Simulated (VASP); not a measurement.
# Hf (Im-3m) in VASP: further runs

The runs below take Hf through single point, with PBEsol.

All numbers are computed with VASP 6.6.1; they aren't measurements. Logs are shortened: lines on timing, memory, paths and dates and some standing lists are left out, and cuts for length are marked.

**1. The cell of the first run**

It takes space group Im-3m (No. 229, cubic). Conventional cell: a = 3.240 Å, b = 3.240 Å, c = 3.240 Å, α = 90.00°, β = 90.00°, γ = 90.00°. Within 3.7 Å of Hf (site symmetry m-3m) lie 14 Hf at 2.81 to 3.24 Å.

This isn't the form of Hf at room conditions, which is hcp.

**2. Single point, PBEsol (17.01 Å³/atom)**

INCAR

```
SYSTEM = Hf
ALGO = Normal ; EDIFF = 1E-6
ENCUT = 500 ; GGA = PS
GGA_COMPAT = .FALSE. ; ISIF = 2
ISMEAR = 0 ; LASPH = .TRUE.
LCHARG = .FALSE. ; LREAL = .FALSE.
LWAVE = .FALSE. ; NBANDS = 11
NELM = 120 ; PREC = Accurate
SIGMA = 0.05
```

KPOINTS

```
k-points
0
G
  20 20 20
  0 0 0
```

POSCAR

```
Hf
1.0
   -1.6201971031      1.6201971031      1.6201971031
    1.6201971031     -1.6201971031      1.6201971031
    1.6201971031      1.6201971031     -1.6201971031
Hf
1
Direct
    0.0000000000      0.0000000000      0.0000000000
```

Potentials or basis: VASP PAW PBE potentials, release 64 (Hf_pv).

Started as:

```
cat potpaw_PBE.64/Hf_pv/POTCAR > POTCAR
mpirun -np 1 vasp_std > vasp.out
```

OUTCAR:

```text
SYSTEM = Hf
   EDIFF = 1E-6
   ENCUT = 500
   GGA = PS
   ISIF = 2
   ISMEAR = 0
   LASPH = .TRUE.
   LREAL = .FALSE.
   NELM = 120
   PREC = Accurate

 ion  position               nearest neighbor table
   1  0.000  0.000  0.000-

  LATTYP: Found a body centered cubic cell.
 ALAT       =     3.2403942062

  Lattice vectors:

 A1 = (  -1.6201971031,   1.6201971031,   1.6201971031)
 A2 = (   1.6201971031,  -1.6201971031,   1.6201971031)
 A3 = (   1.6201971031,   1.6201971031,  -1.6201971031)

Analysis of symmetry for initial positions (statically):
=====================================================================
 Subroutine PRICEL returns:
 Original cell was already a primitive cell.

 Routine SETGRP: Setting up the symmetry group for a
 body centered cubic supercell.

 Subroutine GETGRP returns: Found 48 space group operations
 (whereof 48 operations were pure point group operations)
 out of a pool of 48 trial point group operations.

The static configuration has the point symmetry O_h .

Analysis of symmetry for dynamics (positions and initial velocities):
=====================================================================
 Subroutine PRICEL returns:
 Original cell was already a primitive cell.

 Routine SETGRP: Setting up the symmetry group for a
 body centered cubic supercell.

 Subroutine GETGRP returns: Found 48 space group operations
 (whereof 48 operations were pure point group operations)
 out of a pool of 48 trial point group operations.

The dynamic configuration has the point symmetry O_h .

 Subroutine INISYM returns: Found 48 space group operations
 (whereof 48 operations are pure point group operations),
 and found     1 'primitive' translations

----------------------------------------------------------------------------------------

                                     Primitive cell

  volume of cell :      17.0123

  direct lattice vectors                    reciprocal lattice vectors
    -1.620197103  1.620197103  1.620197103     0.000000000  0.308604428  0.308604428
     1.620197103 -1.620197103  1.620197103     0.308604428  0.000000000  0.308604428
     1.620197103  1.620197103 -1.620197103     0.308604428  0.308604428  0.000000000

  length of vectors
     2.806263701  2.806263701  2.806263701     0.436432567  0.436432567  0.436432567

  position of ions in fractional coordinates (direct lattice)
     0.000000000  0.000000000  0.000000000

  ion indices of the primitive-cell ions
   primitive index   ion index
                 1           1

----------------------------------------------------------------------------------------

 KPOINTS: k-points

Automatic generation of k-mesh.
 Grid dimensions read from file:
 generate k-points for:   20   20   20

 Generating k-lattice:

  Cartesian coordinates                     Fractional coordinates (reciprocal lattice)
     0.000000000  0.015430221  0.015430221     0.050000000  0.000000000  0.000000000
     0.015430221  0.000000000  0.015430221     0.000000000  0.050000000  0.000000000
     0.015430221  0.015430221  0.000000000     0.000000000  0.000000000  0.050000000

  Length of vectors
     0.021821628  0.021821628  0.021821628

  Shift w.r.t. Gamma in fractional coordinates (k-lattice)
     0.000000000  0.000000000  0.000000000

 Subroutine IBZKPT returns following result:
 ===========================================

 Found    256 irreducible k-points:

 Following reciprocal coordinates:
            Coordinates               Weight
  0.000000  0.000000  0.000000      1.000000
  0.050000  0.000000  0.000000     12.000000
  0.100000  0.000000  0.000000     12.000000
  0.150000  0.000000  0.000000     12.000000
  0.200000  0.000000  0.000000     12.000000
  0.250000  0.000000  0.000000     12.000000
[... 16 lines left out ...]
  0.200000  0.100000  0.000000     48.000000
  0.250000  0.100000  0.000000     48.000000
 [... further k-points ...]
   k-points           NKPTS =    256   k-points in BZ     NKDIM =    256   number of bands    NBANDS=     11
   number of dos      NEDOS =    301   number of ions     NIONS =      1
   total plane-waves  NPLWV =   8000
   dimension x,y,z NGX =    20 NGY =   20 NGZ =   20
   dimension x,y,z NGXF=    40 NGYF=   40 NGZF=   40
   ions per type =               1
   NGX,Y,Z   is equivalent  to a cutoff of  11.85, 11.85, 11.85 a.u.
   NGXF,Y,Z  is equivalent  to a cutoff of  23.70, 23.70, 23.70 a.u.
 SYSTEM =  Hf
   PREC   = accura    normal or accurate (medium, high low for compatibility)
   ISTART =      0    job   : 0-new  1-cont  2-samecut
   ICHARG =      2    charge: 1-file 2-atom 10-const
   ISPIN  =      1    spin polarized calculation?
   LNONCOLLINEAR =      F non collinear calculations
   LSORBIT =      F    spin-orbit coupling
   LASPH  =      T    aspherical Exc in radial PAW
   ENCUT  =  500.0 eV  36.75 Ry    6.06 a.u.   5.12  5.12  5.12*2*pi/ulx,y,z
   NELM   =    120;   NELMIN=  2; NELMDL= -5     # of ELM steps
   EDIFF  = 0.1E-05   stopping-criterion for ELM
   LREAL  =      F    real-space projection
   EDIFFG = 0.1E-04   stopping-criterion for IOM
   NSW    =      0    number of steps for IOM
   IBRION =     -1    ionic relax: 0-MD 1-quasi-New 2-CG
   NFREE  =      0    steps in history (QN), initial steepest desc. (CG)
   ISIF   =      2    stress and relaxation
   ISYM   =      2    0-nonsym 1-usesym 2-fastsym
   POTIM  = 0.5000    time-step for ionic-motion
   TEBEG  =    0.0;   TEEND  =   0.0 temperature during run
   PSTRESS=    0.0 pullay stress
   NELECT =      10.0000    total number of electrons
   NUPDOWN=      -1.0000    fix difference up-down
   EMIN   =  10.00;   EMAX   =-10.00  energy-range for DOS
   EFERMI =   0.00;   METHOD = LEGACY
   ISMEAR =     0;   SIGMA  =   0.05  broadening in eV -4-tet -1-fermi 0-gaus
   EFERMI_NEDOS =   21; number of points for ismear=-14 and -15
   IALGO  =     38    algorithm
   IMIX   =      4    mixing-type and parameters
     AMIX     =   0.40;   BMIX     =  1.00
     AMIX_MAG =   1.60;   BMIX_MAG =  1.00
  volume/ion in A,a.u.               =      17.01       114.80
  Fermi-wavevector in a.u.,A,eV,Ry     =   1.371367  2.591508 25.587757  1.880647
  Thomas-Fermi vector in A             =   2.497070
   LORBIT       =      0    0 simple, 1 ext, 2 COOP (PROOUT), +10 PAW based schemes
   GGA     = PS    functional components
   LHFCALC =     F    Hartree Fock is set to
   AEXX    =    0.0000 exact exchange contribution
   IVDW    =     0    specifies the selected vdW correction
   LEPSILON=     F    determine dielectric tensor
   LRPA    =     F    only Hartree local field effects (RPA)
 non-spin polarized calculation
 Gauss-broadening in eV      SIGMA  =   0.05
  energy-cutoff  :      500.00
  volume of cell :       17.01
 maximum number of plane-waves:       456
   NGX = 11   NGY = 11   NGZ = 11

 number of electron      10.0000002 magnetization

 Free energy of the ion-electron system (eV)
  ---------------------------------------------------
  ext. energy  EPLUGINS =         0.00000000
  ---------------------------------------------------
  free energy    TOTEN  =        -9.95910846 eV

  energy without entropy =       -9.95754654  energy(sigma->0) =       -9.95832750

 E-fermi :   6.3993     XC(G=0): -12.7072

 val. band max:        6.3988444289   @ k =   0.2000   0.1000   0.0000
 cond. band min:       6.4077139762   @ k =   0.1500   0.1000   0.0500
 fundamental gap:      0.0088695473
 Fermi energy:         6.3993445351

 k-point     1 :       0.0000    0.0000    0.0000
  band No.  band energies     occupation
      1     -22.2913      2.00000
      2     -22.2913      2.00000
      3     -22.2913      2.00000
      4      -1.3958      2.00000
      5       8.0725      0.00000
      6       8.0725      0.00000
      7       8.0725      0.00000
      8      11.7351      0.00000
      9      11.7351      0.00000
     10      21.1209      0.00000
     11      21.1209      0.00000

 k-point     2 :       0.0500    0.0000    0.0000
  band No.  band energies     occupation
      1     -22.3464      2.00000
      2     -22.3070      2.00000
      3     -22.2919      2.00000
      4      -1.2627      2.00000
      5       7.9756      0.00000
      6       8.0402      0.00000
      7       8.2023      0.00000
      8      11.5557      0.00000
      9      11.7283      0.00000
     10      20.5939      0.00000
     11      21.2589      0.00000

 k-point     3 :       0.1000    0.0000    0.0000
  band No.  band energies     occupation
      1     -22.5037      2.00000
      2     -22.3521      2.00000
      3     -22.2937      2.00000
      4      -0.8783      2.00000
      5       7.7081      0.00000
      6       7.9115      0.00000
      7       8.5884      0.00000
      8      11.1828      0.00000
      9      11.7179      0.00000
     10      20.5933      0.00000
     11      21.6361      0.00000

 k-point     4 :       0.1500    0.0000    0.0000
  band No.  band energies     occupation
      1     -22.7414      2.00000
      2     -22.4217      2.00000
      3     -22.2964      2.00000
      4      -0.2875      2.00000
      5       7.3255      0.00000
      6       7.6319      0.00000
      7       9.2213      0.00000
      8      10.9175      0.00000
      9      11.7283      0.00000
     10      20.5923      0.00000
     11      22.1202      0.00000

 k-point     5 :       0.2000    0.0000    0.0000
  band No.  band energies     occupation
      1     -23.0294      2.00000
      2     -22.5081      2.00000
      3     -22.2999      2.00000
      4       0.4307      2.00000
      5       6.8902      0.00000
      6       7.2471      0.00000
      7      10.0851      0.00000
      8      10.9107      0.00000
      9      11.7875      0.00000
     10      20.5906      0.00000
     11      22.4069      0.00000
[... 211 lines left out ...]
 k-point    21 :       0.1000    0.1000    0.0000
  band No.  band energies     occupation
      1     -22.8650      2.00000
      2     -22.4230      2.00000
      3     -22.3428      2.00000
      4       0.0522      2.00000
      5       7.2356      0.00000
      6       7.3108      0.00000
      7       9.6782      0.00000
      8      10.6010      0.00000
      9      11.9881      0.00000
     10      20.5917      0.00000
     11      22.3085      0.00000

 k-point    22 :       0.1500    0.1000    0.0000
  band No.  band energies     occupation
      1     -23.1197      2.00000
      2     -22.5084      2.00000
      3     -22.3592      2.00000
      4       0.7540      2.00000
      5       6.8302      0.00000
      6       6.9396      0.00000
      7      10.4849      0.00000
      8      10.6030      0.00000
      9      12.2046      0.00000
     10      20.5895      0.00000
     11      22.8146      0.00000

 k-point    23 :       0.2000    0.1000    0.0000
  band No.  band energies     occupation
      1     -23.3880      2.00000
      2     -22.6141      2.00000
      3     -22.3686      2.00000
      4       1.4825      2.00000
      5       6.3988      1.01129
      6       6.6590      0.00000
      7      10.6361      0.00000
      8      11.6782      0.00000
      9      12.4249      0.00000
     10      20.5853      0.00000
     11      22.4427      0.00000

 k-point    24 :       0.2500    0.1000    0.0000
  band No.  band energies     occupation
      1     -23.6447      2.00000
      2     -22.7222      2.00000
      3     -22.3757      2.00000
      4       2.0784      2.00000
      5       6.0364      2.00000
      6       6.6046      0.00000
      7      10.9300      0.00000
      8      12.6311      0.00000
      9      12.9221      0.00000
     10      20.5740      0.00000
     11      21.4514      0.00000

 [... further k-points ...]

------------------------ aborting loop because EDIFF is reached ----------------------------------------

  FORCE on cell =-STRESS in cart. coord.  units (eV):
  Direction    XX          YY          ZZ          XY          YZ          ZX
  --------------------------------------------------------------------------------------
  -------------------------------------------------------------------------------------
  Total        3.6295091      3.6295091      3.6295091      0.0000000      0.0000000     -0.0000000
  in kB      341.8179987    341.8179987    341.8179987      0.0000000      0.0000000     -0.0000000
  external PRESSURE =     341.8179987 kB  Pullay stress =       0.0000000 kB

 VOLUME and BASIS-vectors are now :
 -----------------------------------------------------------------------------
  energy-cutoff  :      500.00
  volume of cell :       17.01
      direct lattice vectors                 reciprocal lattice vectors
    -1.620197103  1.620197103  1.620197103     0.000000000  0.308604428  0.308604428
     1.620197103 -1.620197103  1.620197103     0.308604428  0.000000000  0.308604428
     1.620197103  1.620197103 -1.620197103     0.308604428  0.308604428  0.000000000

 POSITION                                       TOTAL-FORCE (eV/Angst)
 -----------------------------------------------------------------------------------
      0.00000      0.00000      0.00000         0.000000      0.000000      0.000000
 -----------------------------------------------------------------------------------
    total drift:                                0.000000     -0.000000      0.000000

  FREE ENERGIE OF THE ION-ELECTRON SYSTEM (eV)
  ---------------------------------------------------
  free  energy   TOTEN  =        -9.9591084641 eV

  energy  without entropy=       -9.9575465403  energy(sigma->0) =       -9.95832750
```

Run time: 38 s. Hardware: 1 thread of Intel Xeon 8481C, shared host; peak memory 0.16 GiB.

What came out:

| Quantity | Value |
| --- | --- |
| Free energy | -9.9591 eV |
| Pressure | 34.2 GPa |
| Band gap on the k mesh | zero (bands 5 and 6 overlap by 2.53 eV) |

Levels at points of the mesh, in eV from the Fermi level:
| k point | band 3 | band 4 | band 5 | band 6 | band 7 | band 8 |
| --- | --- | --- | --- | --- | --- | --- |
| (0.00, 0.00, 0.00) | -28.69 | -7.80 | 1.67 | 1.67 | 1.67 | 5.34 |
| (0.50, 0.00, 0.00) | -28.72 | -4.34 | -1.12 | 2.62 | 5.39 | 6.69 |
| (0.50, 0.50, 0.50) | -30.01 | -3.98 | -3.98 | 9.09 | 9.09 | 9.09 |

Caveat: the cell stands under pressure; the PAW data sets were made with another functional, which shifts forces and pressure a little; spin-orbit coupling is left out, which moves the levels of the heavy elements.

[end of part 1 of 2]
